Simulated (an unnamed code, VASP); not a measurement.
Two plane-wave programs on BaAs

```
Ba As
1.0
     0.00000    3.44473    3.44473
     3.44473    0.00000    3.44473
     3.44473    3.44473    0.00000
Ba As
1 1
Cartesian
  0.0000 0.0000 0.0000
  1.7224 1.7224 1.7224
```

Alike in both runs: task single point; functional PBE; k mesh 5 × 5 × 5; occupations methfessel-paxton of order 1, width 0.0317 eV; no spin polarisation.

|  | VASP | unnamed code |
| --- | --- | --- |
| version | VASP 6.6.1 | unnamed code |
| potentials or method | VASP PAW PBE potentials, release 64 (Ba_sv, As_d), cutoff 510 eV | PAW plane waves |
| valence electrons in the cell | 25 | 25 |

```tsv
	VASP	unnamed code	unnamed code less VASP
gap on the k mesh at the Fermi level (eV)	none	none	-
pressure (GPa)	5.8	5.2	-0.56
```

A gap of «none» marks a metal or a gap that the smearing closes.

Neither program's run includes spin-orbit coupling.
